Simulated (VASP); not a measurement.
# WSeS in VASP: single point with PBEsol+D4

Aim: the single point of WSeS with PBEsol+D4.

Program: VASP 6.6.1. These are calculated values, not measurements. Logs are shortened: lines on timing, memory, paths and dates and some standing lists are left out, and cuts for length are marked.

### 1 The cell of the first run

The cell holds a slab with vacuum, 3 atoms: a = 3.220 Å, b = 3.220 Å, c = 24.760 Å, α = 90.00°, β = 90.00°, γ = 120.00°.

### 2 Single point, PBEsol+D4

File INCAR:

```
SYSTEM = WSeS
ALGO     = Normal         ! electronic algorithm
DIPOL    = 0.5 0.5 0.625
EDIFF    = 1E-6           ! SCF threshold, eV
ENCUT    = 400            ! plane-wave cutoff, eV
GGA      = PS             ! functional
GGA_COMPAT= .FALSE.      
IDIPOL   = 3            
ISIF     = 2              ! what is computed and relaxed
ISMEAR   = 0              ! smearing method
IVDW     = 13             ! dispersion correction
LASPH    = .TRUE.         ! aspherical terms in the spheres
LCHARG   = .TRUE.         ! write CHGCAR
LDIPOL   = .TRUE.       
LELF     = .TRUE.         ! ELF
LREAL    = .FALSE.        ! projectors in reciprocal space
LVACPOTAV= .TRUE.       
LVHAR    = .TRUE.       
LWAVE    = .FALSE.        ! write WAVECAR
NBANDS   = 20             ! bands
NELM     = 120            ! most SCF steps
NELMDL   = -8           
PREC     = Accurate       ! precision mode
SIGMA    = 0.04           ! smearing width, eV
```

File KPOINTS:

```
k-points
0
G
  12 12 1
  0 0 0
```

File POSCAR:

```
WSeS
1.0
    3.2196941281      0.0000000000      0.0000000000
   -1.6098470640      2.7883369073      0.0000000000
    0.0000000000      0.0000000000     24.7600000000
S W Se
1 1 1
Direct
    0.3333333333      0.6666666667      0.5606794053
    0.0000000000      0.0000000000      0.6222727637
    0.3333333333      0.6666666667      0.6908859229
```

Potentials or basis: VASP PAW PBE potentials, release 64 (S, W_sv, Se).

On the command line:

```console
cat potpaw_PBE.64/S/POTCAR potpaw_PBE.64/W_sv/POTCAR potpaw_PBE.64/Se/POTCAR > POTCAR
mpirun -np 1 vasp_std > vasp.out
```

OUTCAR:

```text
SYSTEM = WSeS
   EDIFF = 1E-6
   ENCUT = 400
   GGA = PS
   ISIF = 2
   ISMEAR = 0
   IVDW = 13
   LASPH = .TRUE.
   LREAL = .FALSE.
   NELM = 120
   NELMDL = -8
   PREC = Accurate

 ion  position               nearest neighbor table
   1  0.333  0.667  0.561-   2 2.40   2 2.40   2 2.40
   2  0.000  0.000  0.622-   1 2.40   1 2.40   1 2.40   3 2.52   3 2.52   3 2.52
   3  0.333  0.667  0.691-   2 2.52   2 2.52   2 2.52

  LATTYP: Found a hexagonal cell.
 ALAT       =     3.2196941281
 C/A-ratio  =     7.6901714930

  Lattice vectors:

 A1 = (   3.2196941281,   0.0000000000,   0.0000000000)
 A2 = (  -1.6098470640,   2.7883369073,   0.0000000000)
 A3 = (   0.0000000000,   0.0000000000,  24.7600000000)

Analysis of symmetry for initial positions (statically):
=====================================================================
 Subroutine PRICEL returns:
 Original cell was already a primitive cell.

 Routine SETGRP: Setting up the symmetry group for a
 hexagonal supercell.

 Subroutine GETGRP returns: Found  6 space group operations
 (whereof  6 operations were pure point group operations)
 out of a pool of 24 trial point group operations.

The static configuration has the point symmetry C_3v.

Analysis of symmetry for dynamics (positions and initial velocities):
=====================================================================
 Subroutine PRICEL returns:
 Original cell was already a primitive cell.

 Routine SETGRP: Setting up the symmetry group for a
 hexagonal supercell.

 Subroutine GETGRP returns: Found  6 space group operations
 (whereof  6 operations were pure point group operations)
 out of a pool of 24 trial point group operations.

The dynamic configuration has the point symmetry C_3v.

 Subroutine INISYM returns: Found  6 space group operations
 (whereof  6 operations are pure point group operations),
 and found     1 'primitive' translations

----------------------------------------------------------------------------------------

                                     Primitive cell

  volume of cell :     222.2852

  direct lattice vectors                    reciprocal lattice vectors
     3.219694128  0.000000000  0.000000000     0.310588509  0.179318360  0.000000000
    -1.609847064  2.788336907  0.000000000     0.000000000  0.358636719  0.000000000
     0.000000000  0.000000000 24.760000000     0.000000000  0.000000000  0.040387722

  length of vectors
     3.219694128  3.219694128 24.760000000     0.358636719  0.358636719  0.040387722

[... 81 lines left out ...]
   NFREE  =      0    steps in history (QN), initial steepest desc. (CG)
   ISIF   =      2    stress and relaxation
   ISYM   =      2    0-nonsym 1-usesym 2-fastsym
   POTIM  = 0.5000    time-step for ionic-motion
   TEBEG  =    0.0;   TEEND  =   0.0 temperature during run
   PSTRESS=    0.0 pullay stress
   NELECT =      26.0000    total number of electrons
   NUPDOWN=      -1.0000    fix difference up-down
   EMIN   =  10.00;   EMAX   =-10.00  energy-range for DOS
   EFERMI =   0.00;   METHOD = LEGACY
   ISMEAR =     0;   SIGMA  =   0.04  broadening in eV -4-tet -1-fermi 0-gaus
   EFERMI_NEDOS =   21; number of points for ismear=-14 and -15
   IALGO  =     38    algorithm
   IMIX   =      4    mixing-type and parameters
     AMIX     =   0.40;   BMIX     =  1.00
     AMIX_MAG =   1.60;   BMIX_MAG =  1.00
  volume/ion in A,a.u.               =      74.10       500.02
  Fermi-wavevector in a.u.,A,eV,Ry     =   0.800625  1.512962  8.721338  0.641000
  Thomas-Fermi vector in A             =   1.907956
   LORBIT       =      0    0 simple, 1 ext, 2 COOP (PROOUT), +10 PAW based schemes
   GGA     = PS    functional components
   LHFCALC =     F    Hartree Fock is set to
   AEXX    =    0.0000 exact exchange contribution
   IVDW    =    13    specifies the selected vdW correction
   LEPSILON=     F    determine dielectric tensor
   LRPA    =     F    only Hartree local field effects (RPA)
 non-spin polarized calculation
 Gauss-broadening in eV      SIGMA  =   0.04
  energy-cutoff  :      400.00
  volume of cell :      222.29
 maximum number of plane-waves:      4061
 NGX is ok and might be reduce to    24
   NGX = 11   NGY = 11   NGZ = 81

 dipolmoment           0.000000      0.000000      0.000020 electrons x Angstroem

 number of electron      26.0000002 magnetization

 dipolmoment           0.000000      0.000000     -0.033479 electrons x Angstroem

 Free energy of the ion-electron system (eV)
  ---------------------------------------------------
  ext. energy  EPLUGINS =         0.00000000
  ---------------------------------------------------
  free energy    TOTEN  =       -24.21138421 eV

  energy without entropy =      -24.21138421  energy(sigma->0) =      -24.21138421

 E-fermi :  -2.1640     XC(G=0):  -3.2064

 val. band max:       -2.4736205929   @ k =   0.3333   0.3333   0.0000
 cond. band min:      -0.7051355592   @ k =   0.3333   0.3333   0.0000
 fundamental gap:      1.7684850338
 Fermi energy:        -2.1640416416

 k-point     1 :       0.0000    0.0000    0.0000
  band No.  band energies     occupation
      1     -76.3745      2.00000
      2     -40.6398      2.00000
      3     -40.4797      2.00000
      4     -40.4797      2.00000
      5     -17.3637      2.00000
      6     -15.7783      2.00000
[... 426 lines left out ...]
     19       4.3896      0.00000
     20       6.7047      0.00000

------------------------ aborting loop because EDIFF is reached ----------------------------------------

  DFT-D4 for vdW energy calculation

  Edisp (eV):   -0.54570

  FORCE on cell =-STRESS in cart. coord.  units (eV):
  Direction    XX          YY          ZZ          XY          YZ          ZX
  --------------------------------------------------------------------------------------
  -------------------------------------------------------------------------------------
  Total      -0.77604    -0.77604     0.16309    -0.00000     0.00000    -0.00000
  in kB      -5.59354    -5.59354     1.17555    -0.00000     0.00000    -0.00000
  external pressure =       -3.34 kB  Pullay stress =        0.00 kB

 VOLUME and BASIS-vectors are now :
 -----------------------------------------------------------------------------
  energy-cutoff  :      400.00
  volume of cell :      222.29
      direct lattice vectors                 reciprocal lattice vectors
     3.219694128  0.000000000  0.000000000     0.310588509  0.179318360  0.000000000
    -1.609847064  2.788336907  0.000000000     0.000000000  0.358636719  0.000000000
     0.000000000  0.000000000 24.760000000     0.000000000  0.000000000  0.040387722

 POSITION                                       TOTAL-FORCE (eV/Angst)
 -----------------------------------------------------------------------------------
     -0.00000      1.85889     13.88242         0.000000     -0.000000     -0.046920
      0.00000      0.00000     15.40747         0.000000     -0.000000     -0.018361
     -0.00000      1.85889     17.10634        -0.000000      0.000000      0.065281
 -----------------------------------------------------------------------------------
    total drift:                                0.000000     -0.000000      0.000228

  FREE ENERGIE OF THE ION-ELECTRON SYSTEM (eV)
  ---------------------------------------------------
  free  energy   TOTEN  =       -24.7570845074 eV

  energy  without entropy=      -24.7570845074  energy(sigma->0) =      -24.75708451

 vacuum level on the upper side and lower side of the slab         2.658         3.333
```

OSZICAR:

```text
N       E                     dE             d eps       ncg     rms          rms(c)
DAV:   1     0.158158844397E+03    0.15816E+03   -0.11960E+04   912   0.823E+02
DAV:   2    -0.118149991225E+02   -0.16997E+03   -0.16628E+03  1036   0.214E+02
DAV:   3    -0.251663462164E+02   -0.13351E+02   -0.13284E+02  1036   0.605E+01
[... 19 lines left out ...]
DAV:  23    -0.242113734063E+02   -0.90851E-05   -0.25261E-07   808   0.211E-03    0.821E-04
DAV:  24    -0.242113811757E+02   -0.77694E-05   -0.21303E-07   700   0.123E-03    0.583E-04
DAV:  25    -0.242113828807E+02   -0.17050E-05   -0.28755E-08   668   0.523E-04    0.277E-04
DAV:  26    -0.242113840300E+02   -0.11494E-05   -0.35519E-08   632   0.440E-04    0.167E-04
DAV:  27    -0.242113842133E+02   -0.18328E-06   -0.30555E-09   560   0.178E-04
   1 F= -.24757085E+02 E0= -.24757085E+02  d E =-.303494E-29
```

stdout:

```text
POSCAR found type information on POSCAR S W Se
 POSCAR found :  3 types and       3 ions
 scaLAPACK will be used
 -----------------------------------------------------------------------------
|                                                                             |
[... 23 lines left out ...]
|     field-free region was found. Please increase the size of  your cell     |
|     in the dimension of the dipole correction to obtain accurate            |
|     workfunction values.                                                    |
|                                                                             |
 -----------------------------------------------------------------------------
```

Run time: 2 min. Hardware: 1 thread of Intel Xeon 8481C, shared host; peak memory 0.32 GiB.

Results:

```
Free energy                : -24.7571 eV
Largest force              : 0.065 eV/Å
Band gap on the k mesh     : 1.77 eV
Dispersion energy per atom : -0.182 eV
```

Forces on the atoms (eV/Å):
```
S    0.000  0.000 -0.047
W    0.000  0.000 -0.018
Se   0.000  0.000  0.065
```

Levels at points of the mesh, in eV from the valence-band top:
```tsv
k point	band 10	band 11	band 12	band 13	band 14	band 15	band 16	band 17
(0.00, 0.00, 0.00)	-2.24	-1.27	-1.27	-0.08	3.02	3.02	3.31	3.31
(0.50, 0.00, 0.00)	-3.25	-2.12	-0.97	-0.92	2.74	3.07	3.91	4.73
```

Caveat: the PAW data sets were made with another functional, which shifts forces and pressure a little; spin-orbit coupling is left out, which moves the levels of the heavy elements.
